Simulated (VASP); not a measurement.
# Si2W (I4/mmm) in VASP: single point with PBE

Aim: the single point of Si2W with PBE.

Program: VASP 6.6.1. These are calculated values, not measurements. Logs are shortened: lines on timing, memory, paths and dates and some standing lists are left out, and cuts for length are marked.

## Step 1: The cell of the first run

Symmetry: I4/mmm, No. 139, tetragonal system. Conventional cell: a = 3.229 Å, b = 3.229 Å, c = 7.868 Å, α = 90.00°, β = 90.00°, γ = 90.00°. Within 3.4 Å of Si (site symmetry 4mm) lie 9 Si at 2.60 to 3.23 Å and 5 W at 2.63 Å. Within 3.5 Å of W (site symmetry 4/mmm) lie 10 Si at 2.63 Å and 4 W at 3.23 Å.

## Step 2: Single point, PBE

Input file INCAR:

```
SYSTEM = Si2W
PREC = Accurate ; ENCUT = 500
EDIFF = 1E-6 ; ISMEAR = 1
SIGMA = 0.1 ; LREAL = .FALSE.
LASPH = .TRUE. ; NELM = 120
ALGO = Normal ; ISIF = 2
LWAVE = .FALSE. ; LCHARG = .TRUE.
GGA = PE ; LELF = .TRUE.
LVHAR = .TRUE. ; NBANDS = 18
GGA_COMPAT = .FALSE.
```

Input file KPOINTS:

```
Automatic mesh
0
G
  17 17 17
  0 0 0
```

Input file POSCAR:

```
Si2W
1.0
   -1.6146003643      1.6146003643      3.9339553220
    1.6146003643     -1.6146003643      3.9339553220
    1.6146003643      1.6146003643     -3.9339553220
Si W
2 1
Direct
    0.3345207121      0.3345207121      0.0000000000
    0.6654792879      0.6654792879      0.0000000000
    0.0000000000      0.0000000000      0.0000000000
```

Potentials or basis: VASP PAW PBE potentials, release 64 (Si, W_sv).

On the command line:

```sh
cat potpaw_PBE.64/Si/POTCAR potpaw_PBE.64/W_sv/POTCAR > POTCAR
mpirun -np 1 vasp_std > vasp.out
```

OUTCAR:

```text
SYSTEM = Si2W
   PREC = Accurate
   ENCUT = 500
   EDIFF = 1E-6
   ISMEAR = 1
   LREAL = .FALSE.
   LASPH = .TRUE.
   NELM = 120
   ISIF = 2
   GGA = PE

 ion  position               nearest neighbor table
   1  0.335  0.335  0.000-   2 2.60   3 2.63   3 2.63   3 2.63   3 2.63   3 2.63   2 2.64   2 2.64
                             2 2.64   2 2.64
   2  0.665  0.665  0.000-   1 2.60   3 2.63   3 2.63   3 2.63   3 2.63   3 2.63   1 2.64   1 2.64
                             1 2.64   1 2.64
   3  0.000  0.000  0.000-   2 2.63   2 2.63   2 2.63   1 2.63   1 2.63   1 2.63   2 2.63   1 2.63
                             1 2.63   2 2.63

  LATTYP: Found a body centered tetragonal cell.
 ALAT       =     3.2292007286
 C/A-ratio  =     2.4364885634

  Lattice vectors:

 A1 = (  -1.6146003643,   1.6146003643,   3.9339553220)
 A2 = (   1.6146003643,  -1.6146003643,   3.9339553220)
 A3 = (   1.6146003643,   1.6146003643,  -3.9339553220)

Analysis of symmetry for initial positions (statically):
=====================================================================
 Subroutine PRICEL returns:
 Original cell was already a primitive cell.

 Routine SETGRP: Setting up the symmetry group for a
 body centered tetragonal supercell.

 Subroutine GETGRP returns: Found 16 space group operations
 (whereof 16 operations were pure point group operations)
 out of a pool of 16 trial point group operations.

The static configuration has the point symmetry D_4h.

Analysis of symmetry for dynamics (positions and initial velocities):
=====================================================================
 Subroutine PRICEL returns:
 Original cell was already a primitive cell.

 Routine SETGRP: Setting up the symmetry group for a
 body centered tetragonal supercell.

 Subroutine GETGRP returns: Found 16 space group operations
 (whereof 16 operations were pure point group operations)
 out of a pool of 16 trial point group operations.

The dynamic configuration has the point symmetry D_4h.

 Subroutine INISYM returns: Found 16 space group operations
 (whereof 16 operations are pure point group operations),
 and found     1 'primitive' translations

----------------------------------------------------------------------------------------

                                     Primitive cell

  volume of cell :      41.0223

  direct lattice vectors                    reciprocal lattice vectors
    -1.614600364  1.614600364  3.933955322     0.000000000  0.309674153  0.127098546
     1.614600364 -1.614600364  3.933955322     0.309674153  0.000000000  0.127098546
     1.614600364  1.614600364 -3.933955322     0.309674153  0.309674153  0.000000000

  length of vectors
     4.548612222  4.548612222  4.548612222     0.334741873  0.334741873  0.437945387

  position of ions in fractional coordinates (direct lattice)
     0.334520712  0.334520712  0.000000000
     0.665479288  0.665479288  0.000000000
     0.000000000  0.000000000  0.000000000

  ion indices of the primitive-cell ions
   primitive index   ion index
                 1           1
                 2           2
                 3           3

----------------------------------------------------------------------------------------

 KPOINTS: Automatic mesh

Automatic generation of k-mesh.
 Grid dimensions read from file:
 generate k-points for:   17   17   17

 Generating k-lattice:

  Cartesian coordinates                     Fractional coordinates (reciprocal lattice)
     0.000000000  0.018216127  0.007476385     0.058823529  0.000000000  0.000000000
     0.018216127  0.000000000  0.007476385     0.000000000  0.058823529  0.000000000
     0.018216127  0.018216127  0.000000000     0.000000000  0.000000000  0.058823529

  Length of vectors
     0.019690698  0.019690698  0.025761493

  Shift w.r.t. Gamma in fractional coordinates (k-lattice)
     0.000000000  0.000000000  0.000000000

 Subroutine IBZKPT returns following result:
 ===========================================

 Found    405 irreducible k-points:

 Following reciprocal coordinates:
            Coordinates               Weight
  0.000000  0.000000  0.000000      1.000000
  0.058824  0.000000 -0.000000      8.000000
  0.117647  0.000000  0.000000      8.000000
  0.176471  0.000000 -0.000000      8.000000
  0.235294  0.000000  0.000000      8.000000
  0.294118  0.000000  0.000000      8.000000
[... 16 lines left out ...]
 -0.176471  0.058824 -0.000000     16.000000
 -0.117647  0.058824 -0.000000     16.000000
 [... further k-points ...]
   k-points           NKPTS =    405   k-points in BZ     NKDIM =    405   number of bands    NBANDS=     18
   number of dos      NEDOS =    301   number of ions     NIONS =      3
   total plane-waves  NPLWV =  46656
   dimension x,y,z NGX =    36 NGY =   36 NGZ =   36
   dimension x,y,z NGXF=    72 NGYF=   72 NGZF=   72
   ions per type =               2   1
   NGX,Y,Z   is equivalent  to a cutoff of  13.16, 13.16, 13.16 a.u.
   NGXF,Y,Z  is equivalent  to a cutoff of  26.32, 26.32, 26.32 a.u.
 SYSTEM =  Si2W
   PREC   = accura    normal or accurate (medium, high low for compatibility)
   ISTART =      0    job   : 0-new  1-cont  2-samecut
   ICHARG =      2    charge: 1-file 2-atom 10-const
   ISPIN  =      1    spin polarized calculation?
   LNONCOLLINEAR =      F non collinear calculations
   LSORBIT =      F    spin-orbit coupling
   LASPH  =      T    aspherical Exc in radial PAW
   ENCUT  =  500.0 eV  36.75 Ry    6.06 a.u.   8.29  8.29  8.29*2*pi/ulx,y,z
   NELM   =    120;   NELMIN=  2; NELMDL= -5     # of ELM steps
   EDIFF  = 0.1E-05   stopping-criterion for ELM
   LREAL  =      F    real-space projection
   EDIFFG = 0.1E-04   stopping-criterion for IOM
   NSW    =      0    number of steps for IOM
   IBRION =     -1    ionic relax: 0-MD 1-quasi-New 2-CG
   NFREE  =      0    steps in history (QN), initial steepest desc. (CG)
   ISIF   =      2    stress and relaxation
   ISYM   =      2    0-nonsym 1-usesym 2-fastsym
   POTIM  = 0.5000    time-step for ionic-motion
   TEBEG  =    0.0;   TEEND  =   0.0 temperature during run
   PSTRESS=    0.0 pullay stress
   NELECT =      22.0000    total number of electrons
   NUPDOWN=      -1.0000    fix difference up-down
   EMIN   =  10.00;   EMAX   =-10.00  energy-range for DOS
   EFERMI =   0.00;   METHOD = LEGACY
   ISMEAR =     1;   SIGMA  =   0.10  broadening in eV -4-tet -1-fermi 0-gaus
   EFERMI_NEDOS =   21; number of points for ismear=-14 and -15
   IALGO  =     38    algorithm
   IMIX   =      4    mixing-type and parameters
     AMIX     =   0.40;   BMIX     =  1.00
     AMIX_MAG =   1.60;   BMIX_MAG =  1.00
  volume/ion in A,a.u.               =      13.67        92.28
  Fermi-wavevector in a.u.,A,eV,Ry     =   1.330074  2.513476 24.070033  1.769098
  Thomas-Fermi vector in A             =   2.459189
   LORBIT       =      0    0 simple, 1 ext, 2 COOP (PROOUT), +10 PAW based schemes
   GGA     = PE    functional components
   LHFCALC =     F    Hartree Fock is set to
   AEXX    =    0.0000 exact exchange contribution
   IVDW    =     0    specifies the selected vdW correction
   LEPSILON=     F    determine dielectric tensor
   LRPA    =     F    only Hartree local field effects (RPA)
 non-spin polarized calculation
 Methfessel and Paxton  Order N= 1 SIGMA  =   0.10
  energy-cutoff  :      500.00
  volume of cell :       41.02
 maximum number of plane-waves:      1056
 NGX is ok and might be reduce to    36

 number of electron      22.0000000 magnetization

 Free energy of the ion-electron system (eV)
  ---------------------------------------------------
  ext. energy  EPLUGINS =         0.00000000
  ---------------------------------------------------
  free energy    TOTEN  =       -24.81511078 eV

  energy without entropy =      -24.81510115  energy(sigma->0) =      -24.81510757

 E-fermi :  11.7722     XC(G=0): -12.4601

 val. band max:       11.7524458576   @ k =  -0.3529  -0.3529   0.2941
 cond. band min:      11.7981881899   @ k =  -0.0588   0.0588   0.0000
 fundamental gap:      0.0457423323
 Fermi energy:        11.7722122828

 k-point     1 :       0.0000    0.0000    0.0000
  band No.  band energies     occupation
      1     -62.1305      2.00000
      2     -26.3774      2.00000
      3     -26.3638      2.00000
      4     -26.3638      2.00000
      5      -2.2045      2.00000
      6       4.9976      2.00000
[... 10 lines left out ...]
     17      17.3496      0.00000
     18      17.3496      0.00000

 k-point     2 :       0.0588    0.0000   -0.0000
  band No.  band energies     occupation
      1     -62.1303      2.00000
      2     -26.3769      2.00000
      3     -26.3708      2.00000
      4     -26.3631      2.00000
      5      -2.1392      2.00000
      6       5.0011      2.00000
[... 10 lines left out ...]
     17      17.3545      0.00000
     18      17.6015      0.00000

 k-point     3 :       0.1176    0.0000    0.0000
  band No.  band energies     occupation
      1     -62.1296      2.00000
      2     -26.3909      2.00000
      3     -26.3754      2.00000
      4     -26.3613      2.00000
      5      -1.9448      2.00000
      6       4.9993      2.00000
[... 10 lines left out ...]
     17      17.4255      0.00000
     18      18.2120      0.00000

 k-point     4 :       0.1765    0.0000   -0.0000
  band No.  band energies     occupation
      1     -62.1286      2.00000
      2     -26.4212      2.00000
      3     -26.3731      2.00000
      4     -26.3586      2.00000
      5      -1.6261      2.00000
      6       4.9481      2.00000
[... 375 lines left out ...]
      4     -26.3620      2.00000
      5      -1.2030      2.00000
      6       5.0410      2.00000
[... 10 lines left out ...]
     17      18.0792      0.00000
     18      19.9668      0.00000

 k-point    23 :      -0.1765    0.0588   -0.0000
  band No.  band energies     occupation
      1     -62.1284      2.00000
      2     -26.4204      2.00000
      3     -26.3719      2.00000
      4     -26.3654      2.00000
      5      -1.6200      2.00000
      6       5.2213      2.00000
[... 10 lines left out ...]
     17      17.6046      0.00000
     18      19.1360      0.00000

 k-point    24 :      -0.1176    0.0588   -0.0000
  band No.  band energies     occupation
      1     -62.1294      2.00000
      2     -26.3902      2.00000
      3     -26.3744      2.00000
      4     -26.3682      2.00000
      5      -1.9192      2.00000
      6       5.1911      2.00000
[... 10 lines left out ...]
     17      17.4985      0.00000
     18      18.2509      0.00000

 [... further k-points ...]

------------------------ aborting loop because EDIFF is reached ----------------------------------------

  FORCE on cell =-STRESS in cart. coord.  units (eV):
  Direction    XX          YY          ZZ          XY          YZ          ZX
  --------------------------------------------------------------------------------------
  -------------------------------------------------------------------------------------
  Total        0.0049220      0.0049220     -0.0106549      0.0000000      0.0000000      0.0000000
  in kB        0.1922368      0.1922368     -0.4161403      0.0000000      0.0000000      0.0000000
  external PRESSURE =      -0.0105556 kB  Pullay stress =       0.0000000 kB

 VOLUME and BASIS-vectors are now :
 -----------------------------------------------------------------------------
  energy-cutoff  :      500.00
  volume of cell :       41.02
      direct lattice vectors                 reciprocal lattice vectors
    -1.614600364  1.614600364  3.933955322     0.000000000  0.309674153  0.127098546
     1.614600364 -1.614600364  3.933955322     0.309674153  0.000000000  0.127098546
     1.614600364  1.614600364 -3.933955322     0.309674153  0.309674153  0.000000000

 POSITION                                       TOTAL-FORCE (eV/Angst)
 -----------------------------------------------------------------------------------
      0.00000      0.00000      2.63198        -0.000000     -0.000000     -0.002993
      0.00000      0.00000      5.23593         0.000000      0.000000      0.002993
      0.00000      0.00000      0.00000        -0.000000     -0.000000      0.000000
 -----------------------------------------------------------------------------------
    total drift:                               -0.000000      0.000000     -0.000000

  FREE ENERGIE OF THE ION-ELECTRON SYSTEM (eV)
  ---------------------------------------------------
  free  energy   TOTEN  =       -24.8151107838 eV

  energy  without entropy=      -24.8151011500  energy(sigma->0) =      -24.81510757
```

Wall time 7.3 min (1 thread of Intel Xeon 8481C, shared host); peak memory 0.41 GiB.

Results:

| Item | Value |
| --- | --- |
| Free energy | -24.8151 eV |
| Pressure | 0.0 GPa |
| Band gap on the k mesh | zero (bands 11 and 12 overlap by 1.20 eV) |

Forces on the atoms (eV/Å):
```
Si   0.000  0.000 -0.003
Si   0.000  0.000  0.003
W    0.000  0.000  0.000
```

Levels at points of the mesh, in eV from the Fermi level:
| k point | band 7 | band 8 | band 9 | band 10 | band 11 | band 12 | band 13 | band 14 | band 15 | band 16 |
| --- | --- | --- | --- | --- | --- | --- | --- | --- | --- | --- |
| (0.00, 0.00, 0.00) | -3.78 | -3.27 | -2.82 | -2.82 | 0.59 | 2.63 | 2.96 | 3.02 | 3.02 | 4.53 |

Caveat: spin-orbit coupling is left out, which moves the levels of the heavy elements.

The gap in the log of VASP goes by the Fermi energy; the results here count the filled bands.